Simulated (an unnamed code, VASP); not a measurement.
## PbO: VASP beside the unnamed code

INCAR

```
SYSTEM = PbO
PREC = Accurate
ENCUT = 600
EDIFF = 1E-6
ISMEAR = -1
SIGMA = 0.05
LREAL = .FALSE.
LASPH = .TRUE.
NELM = 200
ALGO = Normal
ISIF = 2
LWAVE = .FALSE.
LCHARG = .FALSE.
MAGMOM = 0 0 0 0 0 0 0 0 0 0 0 0
LORBIT = 11
LSORBIT = .TRUE.
GGA_COMPAT = .FALSE.
LORBMOM = .TRUE.
GGA = PE
NBANDS = 54
```

The input KPOINTS:

```
regular mesh
0
G
  7 7 6
  0 0 0
```

Contents of POSCAR:

```
PbO
1.0
    4.0425060212      0.0000000000      0.0000000000
    0.0000000000      4.0425060212      0.0000000000
    0.0000000000      0.0000000000      5.0759286131
Pb O
2 2
Direct
    0.5000000000      0.0000000000      0.7600000000
    0.0000000000      0.5000000000      0.2400000000
    0.5000000000      0.5000000000      0.0000000000
    0.0000000000      0.0000000000      0.0000000000
```

File input.yaml:

```yaml
crystal:
  lattice:
    - [4.0425060212, 0.0, 0.0]
    - [0.0, 4.0425060212, 0.0]
    - [0.0, 0.0, 5.0759286131]
  atoms:
    - { symbol: Pb, position: [0.5, 0.0, 0.76] }
    - { symbol: Pb, position: [0.0, 0.5, 0.24] }
    - { symbol: O, position: [0.5, 0.5, 0.0] }
    - { symbol: O, position: [0.0, 0.0, 0.0] }
hamiltonian:
  xc: pbe
  pseudopotentials: { kind: paw_fr }
magnetization:
  noncollinear: true
  spin_orbit: true
kpoints:
  mp_grid: { grid: [7, 7, 6] }
scf:
  occupations: { method: fermi_dirac, width: 0.05 }
output:
  forces: true
  stress: true
  eigenvalues: true
  write_density: true
  write_potential: true
  elf: true
  volumetric_format: npy
```

Alike in both runs: task single point; functional PBE; k mesh 7 × 7 × 6; occupations fermi-dirac, width 0.05 eV; non-collinear spin, spin-orbit coupling.

|  | VASP | unnamed code |
| --- | --- | --- |
| version | VASP 6.6.1 | unnamed code |
| potentials or method | VASP PAW PBE potentials, release 64 (Pb_d, O) | unnamed-code PAW |
| plane-wave cutoff (eV) | 600 | 420 |
| valence electrons in the cell | 40 | 40 |

|  | VASP | unnamed code | unnamed code less VASP |
| --- | --- | --- | --- |
| pressure (GPa) | -0.3 | -0.3 | -0.07 |
| traceless stress, the component that is largest in VASP (GPa) | -0.27 | -0.15 | +0.120 |
| rms of the force components (eV/Å) | 0.175 | 0.183 | +0.0085 |

Atom by atom the forces differ by 0.008 eV/Å (rms over components). With one functional, cell and mesh, what is left measures potentials, basis and numerics.

Noted on the unnamed code's run: odd divisions of the mesh miss points on the zone boundary, where band edges often lie, so the gap on the mesh can be too wide.

Cost of the runs:

|  | VASP | unnamed code |
| --- | --- | --- |
| wall time | not given | 38 s |
| run on | 1 core | 2 threads |
| processor | AMD EPYC 9755 | Arm Neoverse N1 |
| launch command | `mpirun -np 1 vasp_ncl > vasp.out` | `dft run input.yaml --threads 2 --pin off --max-ram 5120MiB --backend cpu --events-out ev --progress --plain --runs-dir out` |

Each run was timed once on a host shared with other jobs, which can slow it. A run may also have computed things that aren't shown. The unnamed code was a development build.
